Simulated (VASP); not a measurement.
Crystal: Au.

```
Au
1.0
     0.00000    2.03500    2.03500
     2.03500    0.00000    2.03500
     2.03500    2.03500    0.00000
Au
1
Direct
  0.00000 0.00000 0.00000
```

```yaml
Program: VASP 6.6.1
Task: relaxation of volume and atoms at fixed shape
Functional: PBE
Potentials_or_basis: VASP PAW PBE potentials, release 64 (Au)
Cutoff: 500 eV
k_mesh: 9 × 9 × 9
Occupations: fermi-dirac, width 0.05 eV
Spin: no spin polarisation
```

At the start: pressure 10.4 GPa; volume 16.85 Å³/atom.

Problem. How do energy, volume and symmetry change on relaxing?

Solution. Over 4 steps the energy falls by 32.5 meV/atom and the volume is 17.93 Å³/atom (+6.4 %); space group Fm-3m (No. 225, to 0.1 Å) before and after.

The path:
```
step  energy change (eV)  largest force (eV/Å)  pressure (GPa)  volume (Å³)
   1              0.0000                0.0000           10.44        16.85
   2              0.0281                0.0000           -9.90        19.68
   3             -0.0325                0.0000           -0.20        17.95
   4             -0.0325                0.0000           -0.03        17.93
```

Final structure:
```
Au
1.0
     0.00000    2.07739    2.07739
     2.07739    0.00000    2.07739
     2.07739    2.07739    0.00000
Au
1
Direct
  0.00000 0.00000 0.00000
```

Time and hardware: the PBE cell relaxation behind this needed 16 s (wall time) on one MPI rank of Intel Xeon 8481C. The command was `mpirun -np 1 vasp_std > vasp.out`. The host was shared with other jobs, which can slow a run.
